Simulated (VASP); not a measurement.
Fe: single point with BLYP

The system is Fe.

```xyz
4
Lattice="2.3809 0.0000 0.0000 -1.1905 2.0619 0.0000 0.0000 0.0000 7.6546" Properties=species:S:1:pos:R:3 pbc="T T T"
Fe    0.0000    0.0000    0.0000
Fe    0.0000    0.0000    3.8273
Fe    0.0000    1.3746    1.9136
Fe    1.1905    0.6873    5.7409
```

This isn't the form of Fe at room conditions, which is bcc.

```
Program             : VASP 6.6.1
Task                : single point
Functional          : BLYP
Potentials or basis : VASP PAW PBE potentials, release 64 (Fe)
Cutoff              : 520 eV
k mesh              : 16 × 16 × 5
Occupations         : fermi-dirac, width 0.1 eV
Spin                : no spin polarisation
```

```json
{
 "Pressure": "43.4 GPa",
 "Band gap on the k mesh": "zero (bands 16 and 17 overlap by 2.04 eV)"
}
```

Stress tensor (GPa, compression positive):
```
43.12  0.00  0.00
 0.00 43.12  0.00
 0.00  0.00 43.93
```

Levels at points of the mesh, in eV from the Fermi level:
```tsv
k point	band 12	band 13	band 14	band 15	band 16	band 17	band 18	band 19	band 20	band 21
(0.00, 0.00, 0.00)	-1.59	-1.59	-1.51	-1.51	-0.55	-0.55	-0.04	-0.04	0.38	0.38
(0.50, 0.00, 0.00)	-0.68	-0.63	1.02	1.03	1.12	1.12	1.16	1.25	1.30	1.33
```

Run time: 2.1 min on 1 thread of Intel Xeon 8259CL (shared host), peak memory 0.19 GiB.

Caveat: the cell stands under pressure; the PAW data sets were made with another functional, which shifts forces and pressure a little; the run has no spin polarisation. Spin polarisation is off, so any magnetic state and its effect on volume and gap are missing.
